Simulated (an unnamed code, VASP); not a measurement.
**Te in VASP and in the unnamed code**

Contents of INCAR:

```
PREC = Accurate
ENCUT = 600
EDIFF = 1E-6
ISMEAR = 0
SIGMA = 0.1
LREAL = False
LASPH = True
NELM = 60
ALGO = Normal
ISIF = 3
LWAVE = False
LCHARG = False
GGA = PE
IBRION = 2
NSW = 90
EDIFFG = -0.04
```

The input KPOINTS:

```
Automatic mesh
0
Gamma
  3 3 4
```

POSCAR

```
Te
1.0
    7.0859268600      0.0000000000      0.0000000000
   -3.5429634300      6.1365926700      0.0000000000
    0.0000000000      0.0000000000      5.2627629900
Te
6
Direct
    0.2075318500      0.4150637100      0.0000000000
    0.5849362900      0.7924681500      0.0000000000
    0.2075318500      0.7924681500      0.0000000000
    0.7924681500      0.5849362900      0.0000000000
    0.4150637100      0.2075318500      0.0000000000
    0.7924681500      0.2075318500      0.0000000000
```

Input for the unnamed code:

```yaml
crystal:
  lattice:
    - [7.08592686, 0.0, 0.0]
    - [-3.54296343, 6.13659267, 0.0]
    - [0.0, 0.0, 5.26276299]
  atoms:
    - { symbol: Te, position: [0.20753185, 0.41506371, 0.0] }
    - { symbol: Te, position: [0.58493629, 0.79246815, 0.0] }
    - { symbol: Te, position: [0.20753185, 0.79246815, 0.0] }
    - { symbol: Te, position: [0.79246815, 0.58493629, 0.0] }
    - { symbol: Te, position: [0.41506371, 0.20753185, 0.0] }
    - { symbol: Te, position: [0.79246815, 0.20753185, 0.0] }
basis:
  ecutwfc: 420
kpoints:
  mp_grid: { grid: [3, 3, 4] }
hamiltonian:
  xc: pbe
scf:
  occupations: { method: gaussian, width: 0.1 }
  lower_state_search: "off"
output:
  forces: true
  stress: true
  eigenvalues: true
relax:
  adjacent_minimum: "off"
  f_tol: 0.04
  max_steps: 70
  cell: { stress_tol: 0.4 }
```

Alike in both runs: task relaxation of cell and atoms; functional PBE; k mesh 3 × 3 × 4; occupations gaussian, width 0.1 eV; no spin polarisation.

```csv
,VASP,unnamed code
version,VASP 6.6.1,unnamed code
potentials or method,"VASP PAW PBE potentials, release 64 (Te), cutoff 600 eV","scalar-relativistic, plane waves, PAW"
valence electrons in the cell,36,96
```

```tsv
	VASP	unnamed code	unnamed code less VASP
gap on the k mesh at the Fermi level, each at its own relaxed structure (eV)	none	none	-
relaxed volume (Å³/atom)	50.97	35.08	-15.891
relaxed length of the cell vector where the two differ most in proportion (Å)	5.202	3.268	-1.9340
```

A gap of «none» marks a metal or a gap that the smearing closes. One of these differences is far larger than is usual between the two programs; its cause wasn't traced. VASP's potentials hold 36 valence electrons a cell and the unnamed code's 96, so a difference there can come from the potentials and not from the codes.

Spin-orbit coupling is off throughout. Noted on VASP's run: the volume moved by over 15 %.

Run times:

|  | VASP | unnamed code |
| --- | --- | --- |
| wall time | not given | 265 s |
| run on | 1 core | 1 thread |
| processor | AMD EPYC 9R45 (Zen 5) | Arm Neoverse N1 |
| launch command | `mpirun -np 1 vasp_std > vasp.out` | `dft run input.yaml --threads 1 --pin off --max-ram 2560MiB --backend cpu --events-out ev --progress --plain --runs-dir out` |

Each run was timed once on a shared host, so it is rough. The unnamed code's time covers its whole relaxation, of 18 steps. The unnamed code was a development build.
